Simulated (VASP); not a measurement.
**Pt: relaxation of the atoms with PBE**

The system is Pt, a slab with vacuum.

```
Pt
1.0
     2.80691    0.00000    0.00000
     0.00000    2.80691    0.00000
     0.00000    0.00000   31.87825
Pt
9
Direct
  0.00000 0.00000 0.25095
  0.50000 0.50000 0.31322
  0.00000 0.00000 0.37548
  0.50000 0.50000 0.43774
  0.00000 0.00000 0.50000
  0.50000 0.50000 0.56226
  0.00000 0.00000 0.62452
  0.50000 0.50000 0.68678
  0.00000 0.00000 0.74905
```

* Program: VASP 6.6.1
* Task: relaxation of the atoms
* Functional: PBE
* Potentials or basis: VASP PAW PBE potentials, release 64 (Pt)
* Cutoff: 520 eV
* k mesh: 12 × 12 × 1
* Occupations: methfessel-paxton, width 0.1 eV
* Spin: no spin polarisation
* Dipole correction: yes
* Further INCAR settings: ALGO = Normal; EDIFF = 1e-06; IBRION = 2; EDIFFG = -0.01; NSW = 60

```yaml
Energy_gained_by_relaxing: 2.4 meV/atom
Ionic_steps: 17
Largest_force_after_relaxing: 0.005 eV/Å
Band_gap_on_the_k_mesh: zero (bands 45 and 46 overlap by 1.42 eV)
```

Forces in eV/Å, atoms in the order of the input:
```
Pt   0.000  0.000 -0.001
Pt   0.000  0.000 -0.003
Pt   0.000  0.000 -0.001
Pt   0.000  0.000  0.005
Pt   0.000  0.000  0.000
Pt   0.000  0.000 -0.005
Pt   0.000  0.000  0.001
Pt   0.000  0.000  0.003
Pt   0.000  0.000  0.001
```

The path:
| step | energy change (eV) | largest force (eV/Å) | pressure (GPa) |
| --- | --- | --- | --- |
| 1 | 0.0000 | 0.3400 | -2.43 |
| 2 | -0.0126 | 0.1847 | -2.20 |
| 3 | -0.0161 | 0.1287 | -1.98 |
| 4 | -0.0191 | 0.0668 | -1.90 |
| 5 | -0.0197 | 0.0627 | -1.84 |
| 6 | -0.0198 | 0.0660 | -1.81 |
| 7 | -0.0204 | 0.0243 | -1.76 |
| 8 | -0.0205 | 0.0197 | -1.75 |
| 9 | -0.0205 | 0.0232 | -1.75 |
| 10 | -0.0207 | 0.0213 | -1.72 |
| 11 | -0.0211 | 0.0172 | -1.64 |
| 12 | -0.0217 | 0.0117 | -1.48 |
| 13 | -0.0214 | 0.0412 | -1.16 |
| 14 | -0.0218 | 0.0163 | -1.39 |
| 15 | -0.0218 | 0.0222 | -1.34 |
| 16 | -0.0212 | 0.0786 | -1.25 |
| 17 | -0.0218 | 0.0049 | -1.32 |

Final structure:
```
Pt
1.0
     2.80691    0.00000    0.00000
     0.00000    2.80691    0.00000
     0.00000    0.00000   31.87825
Pt
9
Direct
  0.00000 0.00000 0.25323
  0.50000 0.50000 0.31377
  0.00000 0.00000 0.37542
  0.50000 0.50000 0.43755
  0.00000 0.00000 0.50000
  0.50000 0.50000 0.56245
  0.00000 0.00000 0.62458
  0.50000 0.50000 0.68623
  0.00000 0.00000 0.74677
```

Levels at points of the mesh, in eV from the Fermi level:
| k point | band 42 | band 43 | band 44 | band 45 | band 46 | band 47 | band 48 | band 49 |
| --- | --- | --- | --- | --- | --- | --- | --- | --- |
| (0.00, 0.00, 0.00) | -0.69 | -0.40 | -0.40 | -0.40 | -0.15 | 0.05 | 0.07 | 0.11 |
| (0.50, 0.00, 0.00) | -0.10 | -0.06 | -0.03 | 0.06 | 0.14 | 0.71 | 1.06 | 1.40 |
| (0.50, 0.50, 0.00) | 0.47 | 0.47 | 0.94 | 0.94 | 2.41 | 2.41 | 3.60 | 3.60 |

Wall time 38 min on 4 MPI ranks on Intel(R) Xeon(R) Platinum 8488C (Sapphire Rapids), with other jobs on the host, peak memory 0.55 GiB a rank.

Caveat: spin-orbit coupling is left out, which moves the levels of the heavy elements.
